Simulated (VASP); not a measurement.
# Sn15HSe16 (a cell with a defect) in VASP: single point with PBE

Aim: the single point of Sn15HSe16 (a cell with a defect) with PBE.

Program: VASP 6.6.1. These are calculated values, not measurements. Logs are shortened: lines on timing, memory, paths and dates and some standing lists are left out, and cuts for length are marked.

**1. The cell of the first run**

The cell holds a defect, 32 atoms: a = 11.812 Å, b = 8.416 Å, c = 9.117 Å, α = 90.00°, β = 90.00°, γ = 90.00°.

**2. Single point, PBE**

Input file INCAR:

```
PREC     = Accurate       # precision mode
ENCUT    = 400            # plane-wave cutoff, eV
EDIFF    = 1E-6           # SCF threshold, eV
ISMEAR   = 0              # smearing method
SIGMA    = 0.01           # smearing width, eV
LREAL    = Auto         
LASPH    = T              # aspherical terms in the spheres
NELM     = 120            # most SCF steps
ALGO     = Normal         # electronic algorithm
ISIF     = 2              # what is computed and relaxed
LWAVE    = F              # write WAVECAR
LCHARG   = F              # write CHGCAR
GGA      = PE             # functional
NELECT   = 306.0        
NBANDS   = 176            # bands
GGA_COMPAT= F
```

Input file KPOINTS:

```
Automatic mesh
0
Gamma
  1 1 1
  0.25 0.25 0.25
```

Input file POSCAR:

```
Sn15HSe16
1.0
   11.8119576360      0.0000000000      0.0000000000
    0.0000000000      8.4159686960      0.0000000000
    0.0000000000      0.0000000000      9.1172328878
Sn Se H
15 16 1
Direct
    0.6218611100      0.3750000000      0.1924947000
    0.8781388900      0.1250000000      0.4424947000
    0.3781388900      0.1250000000      0.3075053000
    0.1218611100      0.3750000000      0.0575053000
    0.6218611100      0.3750000000      0.6924947000
    0.8781388900      0.1250000000      0.9424947000
    0.3781388900      0.1250000000      0.8075053000
    0.1218611100      0.3750000000      0.5575053000
    0.6218611100      0.8750000000      0.1924947000
    0.8781388900      0.6250000000      0.4424947000
    0.1218611100      0.8750000000      0.0575053000
    0.6218611100      0.8750000000      0.6924947000
    0.8781388900      0.6250000000      0.9424947000
    0.3781388900      0.6250000000      0.8075053000
    0.1218611100      0.8750000000      0.5575053000
    0.1451485700      0.1250000000      0.2619383700
    0.6451485700      0.1250000000      0.4880616300
    0.3548514300      0.3750000000      0.0119383700
    0.8548514300      0.3750000000      0.2380616300
    0.1451485700      0.1250000000      0.7619383700
    0.6451485700      0.1250000000      0.9880616300
    0.3548514300      0.3750000000      0.5119383700
    0.8548514300      0.3750000000      0.7380616300
    0.1451485700      0.6250000000      0.2619383700
    0.6451485700      0.6250000000      0.4880616300
    0.3548514300      0.8750000000      0.0119383700
    0.8548514300      0.8750000000      0.2380616300
    0.1451485700      0.6250000000      0.7619383700
    0.6451485700      0.6250000000      0.9880616300
    0.3548514300      0.8750000000      0.5119383700
    0.8548514300      0.8750000000      0.7380616300
    0.3673590000      0.5086420000      0.4014900000
```

Potentials or basis: VASP PAW PBE potentials, release 64 (Sn_d, Se, H).

Launch:

```
$ cat potpaw_PBE.64/Sn_d/POTCAR potpaw_PBE.64/Se/POTCAR potpaw_PBE.64/H/POTCAR > POTCAR
$ mpirun -np 1 vasp_std > vasp.out
```

OUTCAR:

```text
PREC = Accurate
   ENCUT = 400
   EDIFF = 1E-6
   ISMEAR = 0
   LREAL = Auto
   LASPH = T
   NELM = 120
   ISIF = 2
   GGA = PE
   NELECT = 306.0

 ion  position               nearest neighbor table
   1  0.622  0.375  0.192-  19 2.78  21 2.82  29 2.82   3 3.72
   2  0.878  0.125  0.442-  17 2.78  19 2.82  27 2.82  15 3.72   8 3.72
   3  0.378  0.125  0.308-  16 2.78  22 2.82  30 2.82   9 3.72   1 3.72
   4  0.122  0.375  0.058-  18 2.78  16 2.82  24 2.82  13 3.72   6 3.72
   5  0.622  0.375  0.692-  23 2.78  17 2.82  25 2.82  14 3.72   7 3.72
   6  0.878  0.125  0.942-  21 2.78  23 2.82  31 2.82  11 3.72   4 3.72
   7  0.378  0.125  0.808-  20 2.78  18 2.82  26 2.82  12 3.72   5 3.72
   8  0.122  0.375  0.558-  22 2.78  20 2.82  28 2.82  10 3.72   2 3.72
   9  0.622  0.875  0.192-  27 2.78  21 2.82  29 2.82   3 3.72
  10  0.878  0.625  0.442-  25 2.78  19 2.82  27 2.82  15 3.72   8 3.72
  11  0.122  0.875  0.058-  26 2.78  24 2.82  16 2.82  13 3.72   6 3.72
  12  0.622  0.875  0.692-  31 2.78  25 2.82  17 2.82  14 3.72   7 3.72
  13  0.878  0.625  0.942-  29 2.78  23 2.82  31 2.82  11 3.72   4 3.72
  14  0.378  0.625  0.808-  28 2.78  26 2.82  18 2.82  12 3.72   5 3.72
  15  0.122  0.875  0.558-  30 2.78  28 2.82  20 2.82  10 3.72   2 3.72
  16  0.145  0.125  0.262-   3 2.78   4 2.82  11 2.82
  17  0.645  0.125  0.488-   2 2.78   5 2.82  12 2.82
  18  0.355  0.375  0.012-   4 2.78   7 2.82  14 2.82
  19  0.855  0.375  0.238-   1 2.78   2 2.82  10 2.82
  20  0.145  0.125  0.762-   7 2.78   8 2.82  15 2.82
  21  0.645  0.125  0.988-   6 2.78   1 2.82   9 2.82
  22  0.355  0.375  0.512-  32 1.52   8 2.78   3 2.82
  23  0.855  0.375  0.738-   5 2.78   6 2.82  13 2.82
  24  0.145  0.625  0.262-   4 2.82  11 2.82
  25  0.645  0.625  0.488-  10 2.78   5 2.82  12 2.82
  26  0.355  0.875  0.012-  11 2.78   7 2.82  14 2.82
  27  0.855  0.875  0.238-   9 2.78   2 2.82  10 2.82
  28  0.145  0.625  0.762-  14 2.78   8 2.82  15 2.82
  29  0.645  0.625  0.988-  13 2.78   9 2.82   1 2.82
  30  0.355  0.875  0.512-  15 2.78   3 2.82
  31  0.855  0.875  0.738-  12 2.78   6 2.82  13 2.82
  32  0.367  0.509  0.401-  22 1.52

  LATTYP: Found a simple orthorhombic cell.
 ALAT       =     8.4159686960
 B/A-ratio  =     1.0833254278
 C/A-ratio  =     1.4035172970

  Lattice vectors:

 A1 = (   0.0000000000,   8.4159686960,   0.0000000000)
 A2 = (   0.0000000000,   0.0000000000,   9.1172328878)
 A3 = (  11.8119576360,   0.0000000000,   0.0000000000)

Analysis of symmetry for initial positions (statically):
=====================================================================
 Subroutine PRICEL returns:
 Original cell was already a primitive cell.

 Routine SETGRP: Setting up the symmetry group for a
 simple orthorhombic supercell.

 Subroutine GETGRP returns: Found  1 space group operations
 (whereof  1 operations were pure point group operations)
 out of a pool of  8 trial point group operations.

The static configuration has the point symmetry C_1 .

Analysis of symmetry for dynamics (positions and initial velocities):
=====================================================================
 Subroutine PRICEL returns:
 Original cell was already a primitive cell.

 Routine SETGRP: Setting up the symmetry group for a
 simple orthorhombic supercell.

 Subroutine GETGRP returns: Found  1 space group operations
 (whereof  1 operations were pure point group operations)
 out of a pool of  8 trial point group operations.

The dynamic configuration has the point symmetry C_1 .

 Subroutine INISYM returns: Found  1 space group operations
 (whereof  1 operations are pure point group operations),
 and found     1 'primitive' translations

----------------------------------------------------------------------------------------

                                     Primitive cell

  volume of cell :     906.3356

  direct lattice vectors                    reciprocal lattice vectors
    11.811957636  0.000000000  0.000000000     0.084659972  0.000000000  0.000000000
     0.000000000  8.415968696  0.000000000     0.000000000  0.118821735  0.000000000
     0.000000000  0.000000000  9.117232888     0.000000000  0.000000000  0.109682402

  length of vectors
    11.811957636  8.415968696  9.117232888     0.084659972  0.118821735  0.109682402

  position of ions in fractional coordinates (direct lattice)
     0.621861110  0.375000000  0.192494700
     0.878138890  0.125000000  0.442494700
     0.378138890  0.125000000  0.307505300
     0.121861110  0.375000000  0.057505300
     0.621861110  0.375000000  0.692494700
     0.878138890  0.125000000  0.942494700
[... 24 lines left out ...]
     0.854851430  0.875000000  0.738061630
     0.367359000  0.508642000  0.401490000

  ion indices of the primitive-cell ions
   primitive index   ion index
                 1           1
                 2           2
                 3           3
                 4           4
                 5           5
                 6           6
[... 24 lines left out ...]
                31          31
                32          32

----------------------------------------------------------------------------------------

 KPOINTS: Automatic mesh

Automatic generation of k-mesh.
 Grid dimensions read from file:
 generate k-points for:    1    1    1

 Generating k-lattice:

  Cartesian coordinates                     Fractional coordinates (reciprocal lattice)
     0.084659972  0.000000000  0.000000000     1.000000000  0.000000000  0.000000000
     0.000000000  0.118821735  0.000000000     0.000000000  1.000000000  0.000000000
     0.000000000  0.000000000  0.109682402     0.000000000  0.000000000  1.000000000

  Length of vectors
     0.084659972  0.118821735  0.109682402

  Shift w.r.t. Gamma in fractional coordinates (k-lattice)
     0.250000000  0.250000000  0.250000000

 Subroutine IBZKPT returns following result:
 ===========================================

 Found      4 irreducible k-points:

 Following reciprocal coordinates:
            Coordinates               Weight
  0.250000  0.250000  0.250000      2.000000
 -0.250000  0.250000 -0.250000      2.000000
 -0.250000 -0.250000  0.250000      2.000000
  0.250000 -0.250000 -0.250000      2.000000
   k-points           NKPTS =      4   k-points in BZ     NKDIM =      4   number of bands    NBANDS=    176
   number of dos      NEDOS =    301   number of ions     NIONS =     32
   total plane-waves  NPLWV = 268800
   dimension x,y,z NGX =    80 NGY =   56 NGZ =   60
   dimension x,y,z NGXF=   160 NGYF=  112 NGZF=  120
   ions per type =              15  16   1
   NGX,Y,Z   is equivalent  to a cutoff of  11.26, 11.06, 10.94 a.u.
   NGXF,Y,Z  is equivalent  to a cutoff of  22.52, 22.12, 21.88 a.u.
 SYSTEM =  unknown system
   PREC   = accura    normal or accurate (medium, high low for compatibility)
   ISTART =      0    job   : 0-new  1-cont  2-samecut
   ICHARG =      2    charge: 1-file 2-atom 10-const
   ISPIN  =      1    spin polarized calculation?
   LNONCOLLINEAR =      F non collinear calculations
   LSORBIT =      F    spin-orbit coupling
   LASPH  =      T    aspherical Exc in radial PAW
   ENCUT  =  400.0 eV  29.40 Ry    5.42 a.u.  19.26 13.72 14.87*2*pi/ulx,y,z
   NELM   =    120;   NELMIN=  2; NELMDL= -5     # of ELM steps
   EDIFF  = 0.1E-05   stopping-criterion for ELM
   LREAL  =      T    real-space projection
   EDIFFG = 0.1E-04   stopping-criterion for IOM
   NSW    =      0    number of steps for IOM
   IBRION =     -1    ionic relax: 0-MD 1-quasi-New 2-CG
   NFREE  =      0    steps in history (QN), initial steepest desc. (CG)
   ISIF   =      2    stress and relaxation
   ISYM   =      2    0-nonsym 1-usesym 2-fastsym
   POTIM  = 0.5000    time-step for ionic-motion
   TEBEG  =    0.0;   TEEND  =   0.0 temperature during run
   PSTRESS=    0.0 pullay stress
   NELECT =     306.0000    total number of electrons
   NUPDOWN=      -1.0000    fix difference up-down
   EMIN   =  10.00;   EMAX   =-10.00  energy-range for DOS
   EFERMI =   0.00;   METHOD = LEGACY
   ISMEAR =     0;   SIGMA  =   0.01  broadening in eV -4-tet -1-fermi 0-gaus
   EFERMI_NEDOS =   21; number of points for ismear=-14 and -15
   IALGO  =     38    algorithm
   IMIX   =      4    mixing-type and parameters
     AMIX     =   0.40;   BMIX     =  1.00
     AMIX_MAG =   1.60;   BMIX_MAG =  1.00
  volume/ion in A,a.u.               =      28.32       191.13
  Fermi-wavevector in a.u.,A,eV,Ry     =   1.139950  2.154192 17.680566  1.299485
  Thomas-Fermi vector in A             =   2.276652
   LORBIT       =      0    0 simple, 1 ext, 2 COOP (PROOUT), +10 PAW based schemes
   GGA     = PE    functional components
   LHFCALC =     F    Hartree Fock is set to
   AEXX    =    0.0000 exact exchange contribution
   IVDW    =     0    specifies the selected vdW correction
   LEPSILON=     F    determine dielectric tensor
   LRPA    =     F    only Hartree local field effects (RPA)
 non-spin polarized calculation
 Gauss-broadening in eV      SIGMA  =   0.01
  energy-cutoff  :      400.00
  volume of cell :      906.34
 maximum number of plane-waves:     16455
 NGX is ok and might be reduce to    80

 number of electron     306.0000300 magnetization

 Free energy of the ion-electron system (eV)
  ---------------------------------------------------
  ext. energy  EPLUGINS =         0.00000000
  ---------------------------------------------------
  free energy    TOTEN  =      -133.26800760 eV

  energy without entropy =     -133.26795186  energy(sigma->0) =     -133.26797973

 E-fermi :   4.0382     XC(G=0):  -9.2201

 val. band max:        4.0174213942   @ k =  -0.2500   0.2500  -0.2500
 cond. band min:       4.0586124971   @ k =   0.2500   0.2500   0.2500
 fundamental gap:      0.0411911029
 Fermi energy:         4.0381601994

 k-point     1 :       0.2500    0.2500    0.2500
  band No.  band energies     occupation
      1     -16.9509      2.00000
      2     -16.9445      2.00000
      3     -16.9438      2.00000
      4     -16.9391      2.00000
      5     -16.9267      2.00000
      6     -16.9249      2.00000
[... 157 lines left out ...]
    164       6.5052      0.00000
    165       6.5896      0.00000
[... 502 lines left out ...]
    164       6.5092      0.00000
    165       6.6432      0.00000
 [bands above 165 left out]

------------------------ aborting loop because EDIFF is reached ----------------------------------------

  FORCE on cell =-STRESS in cart. coord.  units (eV):
  Direction    XX          YY          ZZ          XY          YZ          ZX
  --------------------------------------------------------------------------------------
  -------------------------------------------------------------------------------------
  Total      -11.2682880    -15.7292685    -10.9812403     -1.4164497      1.0770603     -0.0027615
  in kB      -19.9195481    -27.8054590    -19.4121187     -2.5039330      1.9039765     -0.0048816
  external PRESSURE =     -22.3790419 kB  Pullay stress =       0.0000000 kB

 VOLUME and BASIS-vectors are now :
 -----------------------------------------------------------------------------
  energy-cutoff  :      400.00
  volume of cell :      906.34
      direct lattice vectors                 reciprocal lattice vectors
    11.811957636  0.000000000  0.000000000     0.084659972  0.000000000  0.000000000
     0.000000000  8.415968696  0.000000000     0.000000000  0.118821735  0.000000000
     0.000000000  0.000000000  9.117232888     0.000000000  0.000000000  0.109682402

 POSITION                                       TOTAL-FORCE (eV/Angst)
 -----------------------------------------------------------------------------------
      7.34540      3.15599      1.75502        -0.017724      0.010202      0.063523
     10.37254      1.05200      4.03433        -0.021747     -0.019221     -0.045295
      4.46656      1.05200      2.80360         0.154754     -0.460451     -0.074175
      1.43942      3.15599      0.52429         0.038266      0.259559      0.246282
      7.34540      3.15599      6.31364         0.028046      0.071751     -0.018134
     10.37254      1.05200      8.59294         0.086407     -0.001985      0.063683
[... 24 lines left out ...]
     10.09747      7.36397      6.72908         0.009425      0.003500     -0.086172
      4.33923      4.28072      3.66048        -0.216150     -0.259489      0.301961
 -----------------------------------------------------------------------------------
    total drift:                               -0.000770      0.001547     -0.001126

  FREE ENERGIE OF THE ION-ELECTRON SYSTEM (eV)
  ---------------------------------------------------
  free  energy   TOTEN  =      -133.2680076003 eV

  energy  without entropy=     -133.2679518564  energy(sigma->0) =     -133.26797973
```

Wall time 11 min (1 thread of Intel Xeon (Emerald Rapids), shared host); peak memory 0.73 GiB.

What came out:

| Item | Value |
| --- | --- |
| Free energy | -133.2680 eV |
| Largest force | 0.504 eV/Å |

Forces in eV/Å, atoms in the order of the input:
```
Sn  -0.018  0.010  0.064
Sn  -0.022 -0.019 -0.045
Sn   0.155 -0.460 -0.074
Sn   0.038  0.260  0.246
Sn   0.028  0.072 -0.018
Sn   0.086 -0.002  0.064
Sn  -0.120 -0.407  0.273
Sn  -0.435  0.132 -0.066
Sn  -0.068 -0.028  0.137
Sn   0.024  0.020 -0.014
Sn  -0.003 -0.258  0.242
Sn  -0.051 -0.073 -0.103
Sn   0.078  0.018  0.090
Sn  -0.040  0.136  0.117
Sn   0.290  0.002 -0.089
Se  -0.095 -0.006 -0.009
Se   0.024 -0.011 -0.052
Se   0.022  0.062 -0.098
Se   0.012 -0.007  0.017
Se   0.052  0.123 -0.057
Se  -0.032 -0.002 -0.107
Se   0.327  0.303 -0.098
Se  -0.019 -0.019 -0.087
Se   0.067  0.019 -0.316
Se  -0.019  0.010 -0.043
Se   0.093  0.095 -0.220
Se   0.008  0.046  0.011
Se   0.011 -0.037  0.036
Se  -0.015  0.001 -0.065
Se  -0.171  0.275  0.049
Se   0.009  0.004 -0.086
H   -0.216 -0.259  0.302
```

Caveat: the cell carries a net charge on a neutralising background, which shifts energy and pressure; the cell is charged against a uniform background, so pressure and absolute levels hang on convention; spin-orbit coupling is left out, which moves the levels of the heavy elements.
